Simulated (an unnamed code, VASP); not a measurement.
## MoS2: VASP beside the unnamed code

Contents of POSCAR:

```
MoS2
1.0
    3.1838719043      0.0000000000      0.0000000000
   -1.5919359521      2.7573139516      0.0000000000
    0.0000000000      0.0000000000     30.5725179208
Mo S
1 2
Direct
    0.3333333333      0.6666666667      0.2943820337
    0.6666666667      0.3333333333      0.3451609394
    0.6666666667      0.3333333333      0.2436031280
```

Contents of INCAR.step1:

```
  ALGO = Normal
  DIPOL = 0.5 0.5 0.294
  EDIFF = 1E-5
  ENCUT = 520
  GGA = PE
  IDIPOL = 3
  ISIF = 2
  ISMEAR = 0
  LASPH = T
  LDIPOL = T
  LREAL = F
  LWAVE = T
  NBANDS = 20
  NELM = 80
  PREC = Accurate
  SIGMA = 0.01
```

The input INCAR.step2:

```
  AEXX = 0.25
  ALGO = Normal
  DIPOL = 0.5 0.5 0.294
  EDIFF = 1E-6
  ENCUT = 520
  GGA = PE
  IDIPOL = 3
  ISIF = 2
  ISMEAR = 0
  ISTART = 1
  LASPH = T
  LCHARG = T
  LDIPOL = T
  LELF = T
  LHFCALC = T
  LREAL = F
  LVACPOTAV = T
  LVHAR = T
  LWAVE = F
  NBANDS = 20
  NELM = 80
  PREC = Accurate
  PRECFOCK = Normal
  SIGMA = 0.01
```

Contents of KPOINTS:

```
k-points
0
Gamma
  6 6 1
```

Input for the unnamed code:

```yaml
crystal:
  lattice:
    - [3.1838719043, 0.0, 0.0]
    - [-1.5919359521, 2.7573139516, 0.0]
    - [0.0, 0.0, 30.5725179208]
  atoms:
    - { symbol: Mo, position: [0.3333333333, 0.6666666667, 0.2943820337] }
    - { symbol: S, position: [0.6666666667, 0.3333333333, 0.3451609394] }
    - { symbol: S, position: [0.6666666667, 0.3333333333, 0.243603128] }
  periodic: [true, true, false]
kpoints:
  mp_grid: { grid: [6, 6, 1] }
  band_path:
    path: [[0.0, 0.0, 0.0], [0.5, 0.0, 0.0], [0.3333333333, 0.3333333333, 0.0]]
    npoints: 1
hamiltonian:
  xc: pbe0
scf:
  occupations: { method: fixed }
  n_extra_bands: 4
output:
  forces: true
  stress: true
  eigenvalues: true
```

Alike in both runs: task single point; functional PBE0; k mesh 6 × 6 × 1; no spin polarisation.

|  | VASP | unnamed code |
| --- | --- | --- |
| version | VASP 6.6.1 | unnamed code |
| potentials or method | VASP PAW PBE potentials, release 64 (Mo_sv, S) | plane waves, PAW |
| plane-wave cutoff (eV) | 520 | 420 |
| occupations | gaussian, width 0.01 eV | fixed |
| valence electrons in the cell | 26 | 26 |

The unnamed code gave:

```
gap on the k mesh at the Fermi level (eV) : 2.78
rms of the force components (eV/Å)        : 0.146
```

Task: Estimate VASP's values.

Result: gap on the k mesh at the Fermi level (eV): 2.81; rms of the force components (eV/Å): 0.158.

Atom by atom the forces differ by 0.012 eV/Å (rms over components). The unnamed code's warnings: stress exchange threshold loose, stress scf threshold loose.

Cost of the runs:

- unnamed code: 73 s of wall time on 1 NVIDIA H100 GPU, with 2 threads of an AMD EPYC 7R13 (Zen 3).

Each run was timed once on a host shared with other jobs, which can slow it. A time includes anything else that the run computed. The unnamed code was a development build.
